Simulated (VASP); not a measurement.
# Hf7SiO15 (a cell with a defect) in VASP: a series of runs, part 2 of 2

VASP 6.6.1. Earlier steps stand in the parts before.

## (3) Single point, PBE

Input file INCAR:

```
SYSTEM = Hf7SiO15
PREC = Accurate ; ENCUT = 520
EDIFF = 1E-6 ; ISMEAR = -1
SIGMA = 0.01 ; LREAL = .FALSE.
LASPH = .TRUE. ; NELM = 120
ALGO = Normal ; ISIF = 2
LWAVE = .FALSE. ; LCHARG = .FALSE.
GGA = PE ; NBANDS = 99
GGA_COMPAT = .FALSE.
```

Input file KPOINTS:

```
Automatic mesh
0
Gamma
  2 2 2
  0.5 0.5 0.5
```

Input file POSCAR:

```
Hf7SiO15
1.0
   -0.8929106200      5.2124939800      5.2775973300
    4.2687115500      0.0000000000      5.2725637200
    5.1616221700      5.2124939800     -0.0050336100
Hf Si O
7 1 15
Direct
    0.4328439600      0.2767143800      0.0222741400
    0.9449055100      0.7643249800      0.5129858900
    0.0086350200      0.7850528900      0.9442221800
    0.5084881800      0.2932654100      0.4359183800
    0.0659540600      0.2137276100      0.4914172100
    0.5405570600      0.7434884300      1.0003815100
    0.9775564900      0.2299669000      0.0522440800
    0.5597370700      0.6469466200      0.5390743300
    0.1118984100      0.8537078300      0.6162531600
    0.6380417700      0.3502905100      0.1144475900
    0.0839194300      0.4231773700      0.1297122900
    0.8160133600      0.5249573200      0.5269873400
    0.3397180000      0.6545254200      0.9490544800
    0.8489353300      0.1553699600      0.4063251200
    0.3824814900      0.1340660300      0.3488023600
    0.8665039700      0.6022441300      0.8551593400
    0.2982946900      0.0490597100      0.0355415800
    0.0442241000      0.1328111600      0.8001033100
    0.5441437400      0.6350387800      0.3133812800
    0.1973217000      0.4848260100      0.4728349100
    0.6894789800      0.9817612500      0.9558278900
    0.4799997800      0.4086395600      0.6865693500
    0.9472612300      0.8904021400      0.1981341600
```

Potentials or basis: VASP PAW PBE potentials, release 64 (Hf_pv, Si, O).

On the command line:

```sh
$ cat potpaw_PBE.64/Hf_pv/POTCAR potpaw_PBE.64/Si/POTCAR potpaw_PBE.64/O/POTCAR > POTCAR
$ mpirun -np 1 vasp_std > vasp.out
```

OUTCAR:

```text
SYSTEM = Hf7SiO15
   PREC = Accurate
   ENCUT = 520
   EDIFF = 1E-6
   ISMEAR = -1
   LREAL = .FALSE.
   LASPH = .TRUE.
   NELM = 120
   ISIF = 2
   GGA = PE

 ion  position               nearest neighbor table
   1  0.433  0.277  0.022-  15 2.09  21 2.09  22 2.15  17 2.16  13 2.18  10 2.22  11 2.23   4 3.36
                             8 3.37   6 3.38   5 3.40   3 3.41   7 3.47   6 3.54
   2  0.945  0.764  0.513-  20 1.97  23 2.07   9 2.10  16 2.19  12 2.20  14 2.23   8 3.25   3 3.46
                             5 3.46   7 3.47   5 3.49   4 3.53   6 3.61
   3  0.009  0.785  0.944-  23 2.09  21 2.10   9 2.10  11 2.14  13 2.21  18 2.22  16 2.37   7 3.33
                             5 3.34   1 3.41   2 3.46   6 3.48   7 3.59
   4  0.508  0.293  0.436-  20 2.02  10 2.08  15 2.13  19 2.19  22 2.20  14 2.21   8 3.03   6 3.32
                             1 3.36   5 3.43   7 3.45   2 3.53
   5  0.066  0.214  0.491-  18 2.03  15 2.06  12 2.09   9 2.10  14 2.20  11 2.37  20 2.40   3 3.34
                             1 3.40   4 3.43   2 3.46   7 3.49   2 3.49
   6  0.541  0.743  0.000-  17 2.04  13 2.07  19 2.09  16 2.13  21 2.21  10 2.24   4 3.32   1 3.38
                             7 3.47   3 3.48   1 3.54   2 3.61
   7  0.978  0.230  0.052-  18 2.03  17 2.09  23 2.15  11 2.17  10 2.17  16 2.22  14 2.27   3 3.33
                             4 3.45   6 3.47   1 3.47   2 3.47   5 3.49   3 3.59
[... 1008 lines left out ...]
     94       8.5737      0.00000
 [bands above 94 left out]

------------------------ aborting loop because EDIFF is reached ----------------------------------------

  FORCE on cell =-STRESS in cart. coord.  units (eV):
  Direction    XX          YY          ZZ          XY          YZ          ZX
  --------------------------------------------------------------------------------------
  -------------------------------------------------------------------------------------
  Total       -2.4106958     -2.5633305     -8.9554721     -4.5286148     -4.3468126     -4.1629317
  in kB      -13.6027474    -14.4640135    -50.5327236    -25.5534536    -24.5276044    -23.4900263
  external PRESSURE =     -26.1998282 kB  Pullay stress =       0.0000000 kB

 VOLUME and BASIS-vectors are now :
 -----------------------------------------------------------------------------
  energy-cutoff  :      520.00
  volume of cell :      283.94
      direct lattice vectors                 reciprocal lattice vectors
    -0.892910620  5.212493980  5.277597330    -0.096792351  0.095923372  0.078363895
     4.268711550  0.000000000  5.272563720     0.096977163 -0.095923372  0.111147536
     5.161622170  5.212493980 -0.005033610     0.096792351  0.095923372 -0.078363895

 POSITION                                       TOTAL-FORCE (eV/Angst)
 -----------------------------------------------------------------------------------
      0.90969      2.37230      3.74326         0.034176      0.026815      0.152121
      5.06681      7.59925      9.01420        -0.169031     -0.013348     -0.013000
      8.21717      4.96676      4.18006         0.121718      0.080368      0.319555
      3.04788      4.92271      4.22766         0.131326     -0.110922      0.148947
      3.38996      2.90529      1.47250         0.081577     -0.067214      0.211866
      2.69304      2.81964      6.77293         0.124995      0.077407     -0.109885
[... 15 lines left out ...]
      4.85958      6.08073      4.68437        -0.163698      0.034947     -0.131960
      3.97774      5.97037      9.69297        -0.088098      0.131211      0.199756
 -----------------------------------------------------------------------------------
    total drift:                               -0.000286      0.000303      0.000705

  FREE ENERGIE OF THE ION-ELECTRON SYSTEM (eV)
  ---------------------------------------------------
  free  energy   TOTEN  =      -223.5700861652 eV

  energy  without entropy=     -223.5700861652  energy(sigma->0) =     -223.57008617
```

OSZICAR:

```text
N       E                     dE             d eps       ncg     rms          rms(c)
DAV:   1     0.113524820399E+04    0.11352E+04   -0.92308E+04  1584   0.163E+03
DAV:   2    -0.177966022623E+03   -0.13132E+04   -0.12733E+04  1968   0.425E+02
DAV:   3    -0.263034372208E+03   -0.85068E+02   -0.84570E+02  1768   0.988E+01
DAV:   4    -0.264745420223E+03   -0.17110E+01   -0.17044E+01  1896   0.146E+01
DAV:   5    -0.264783241069E+03   -0.37821E-01   -0.37777E-01  1832   0.204E+00    0.135E+02
DAV:   6    -0.224121604141E+03    0.40662E+02   -0.22778E+02  1856   0.446E+01    0.115E+02
DAV:   7    -0.223683126384E+03    0.43848E+00   -0.13523E+01  1872   0.130E+01    0.702E+01
DAV:   8    -0.223651469523E+03    0.31657E-01   -0.15160E+00  1904   0.468E+00    0.152E+01
DAV:   9    -0.223570714305E+03    0.80755E-01   -0.41018E-01  1808   0.235E+00    0.427E+00
DAV:  10    -0.223569787499E+03    0.92681E-03   -0.41097E-02  1904   0.725E-01    0.987E-01
DAV:  11    -0.223569521569E+03    0.26593E-03   -0.64682E-03  2088   0.372E-01    0.354E-01
DAV:  12    -0.223569893882E+03   -0.37231E-03   -0.11805E-03  1872   0.125E-01    0.120E-01
DAV:  13    -0.223570055189E+03   -0.16131E-03   -0.17750E-04  1792   0.498E-02    0.103E-01
DAV:  14    -0.223570083012E+03   -0.27823E-04   -0.40733E-05  1904   0.214E-02    0.416E-02
DAV:  15    -0.223570084548E+03   -0.15362E-05   -0.75712E-06  1848   0.118E-02    0.685E-03
DAV:  16    -0.223570085749E+03   -0.12008E-05   -0.18373E-06  1256   0.529E-03    0.404E-03
DAV:  17    -0.223570086165E+03   -0.41586E-06   -0.89463E-07  1120   0.378E-03
   1 F= -.22357009E+03 E0= -.22357009E+03  d E =-.149918E-14
```

Run time: 11 min. Hardware: 1 thread of Oxide Virtual Turin-like, shared host; peak memory 0.45 GiB.

What came out:

| Property | Result |
| --- | --- |
| Free energy | -223.5701 eV |
| Pressure | -2.6 GPa |
| Largest force | 0.351 eV/Å |
| Band gap on the k mesh | 1.27 eV |

Forces in eV/Å, atoms in the order of the input:
```
Hf   0.034  0.027  0.152
Hf  -0.169 -0.013 -0.013
Hf   0.122  0.080  0.320
Hf   0.131 -0.111  0.149
Hf   0.082 -0.067  0.212
Hf   0.125  0.077 -0.110
Hf   0.043 -0.008 -0.303
Si   0.118 -0.016  0.042
O   -0.001  0.001  0.094
O    0.052 -0.118  0.116
O   -0.019  0.038 -0.032
O   -0.218  0.120  0.106
O    0.034  0.052 -0.201
O    0.072  0.007 -0.088
O    0.054 -0.054 -0.109
O   -0.024  0.030  0.129
O   -0.052 -0.072  0.268
O   -0.009 -0.133 -0.240
O   -0.084 -0.047 -0.092
O   -0.074  0.086 -0.192
O    0.035 -0.045 -0.275
O   -0.164  0.035 -0.132
O   -0.088  0.131  0.200
```

Caveat: the k points lie up to 0.55 Å⁻¹ apart; spin-orbit coupling is left out, which moves the levels of the heavy elements.

## (4) Single point, PBE

INCAR: that of step 3 with these lines changed.

```diff
@@ -8,2 +8,2 @@
 GGA = PE ; NBANDS = 99
-GGA_COMPAT = .FALSE.
+NELECT = 162.0 ; GGA_COMPAT = .FALSE.
```

KPOINTS is that of step 3.

Input file POSCAR:

```
Hf7SiO15
1.0
   -0.8929106200      5.2124939800      5.2775973300
    4.2687115500      0.0000000000      5.2725637200
    5.1616221700      5.2124939800     -0.0050336100
Hf Si O
7 1 15
Direct
    0.4529118800      0.2740912700     -0.0074740700
    0.9494335700      0.7799177000      0.5107484500
   -0.0025818800      0.7832943600      0.9580698700
    0.5159377700      0.2675287800      0.4512095600
    0.0911009800      0.2078564300      0.4820419400
    0.5530303900      0.7457556400      0.9765315700
    0.9919301400      0.2236137900      0.0501233200
    0.4139652400      0.7087330100      0.5601312800
    0.1440382300      0.8220673800      0.6088247600
    0.6052621400      0.3617138700      0.1209700400
    0.1311642600      0.4201234700      0.1339924000
    0.6445619900      0.9243388100      0.6427742900
    0.3951349300      0.6823690300      0.8251005200
    0.8833727900      0.1656481900      0.3832597400
    0.4021011000      0.0187381900      0.4266753300
    0.8913014400      0.5783599800      0.8748440800
    0.3017599200      0.0451057500      0.0247509900
    0.0061820500      0.1354424200      0.8021908100
    0.5250173900      0.6346608100      0.3322283800
    0.1824640200      0.4532285100      0.4760210100
    0.6898116200      0.9629125200      0.9763978000
    0.4622728000      0.3983661800      0.6834721100
    0.9557864900      0.8737797400      0.2050146800
```

On the command line:

```sh
$ cat potpaw_PBE.64/Hf_pv/POTCAR potpaw_PBE.64/Si/POTCAR potpaw_PBE.64/O/POTCAR > POTCAR
$ mpirun -np 1 vasp_std > vasp.out
```

It took 9.7 min on 1 thread of Oxide Virtual Turin-like, shared host; peak memory 0.46 GiB.

Results (log left out):

* Free energy: -235.4166 eV
* Largest force: 0.300 eV/Å

Forces on the atoms (eV/Å):
```
Hf   0.040 -0.054  0.076
Hf  -0.009 -0.042  0.156
Hf   0.065  0.076  0.254
Hf   0.147  0.047  0.225
Hf  -0.012  0.131  0.137
Hf   0.060  0.057  0.103
Hf  -0.090 -0.099 -0.235
Si   0.011  0.028  0.038
O    0.107 -0.130 -0.033
O    0.005 -0.043 -0.099
O    0.035  0.052 -0.191
O   -0.024  0.006 -0.080
O    0.002  0.055 -0.005
O   -0.003  0.026 -0.043
O    0.049 -0.103  0.047
O    0.032  0.049  0.161
O   -0.050 -0.046  0.257
O   -0.090 -0.087 -0.171
O    0.023 -0.174 -0.119
O   -0.018  0.001 -0.297
O   -0.051  0.009 -0.295
O   -0.187  0.122 -0.064
O   -0.040  0.119  0.178
```

Levels at points of the mesh, in eV from the Fermi level:
```csv
k point,band 77,band 78,band 79,band 80,band 81,band 82,band 83,band 84,band 85,band 86
"(0.25, 0.25, 0.25)",-0.92,-0.86,-0.73,-0.53,-0.29,3.33,4.25,4.44,4.46,4.72
```

Caveat: the k points lie up to 0.55 Å⁻¹ apart; the cell carries a net charge on a neutralising background, which shifts energy and pressure; the cell is charged against a uniform background, so pressure and absolute levels hang on convention; spin-orbit coupling is left out, which moves the levels of the heavy elements.
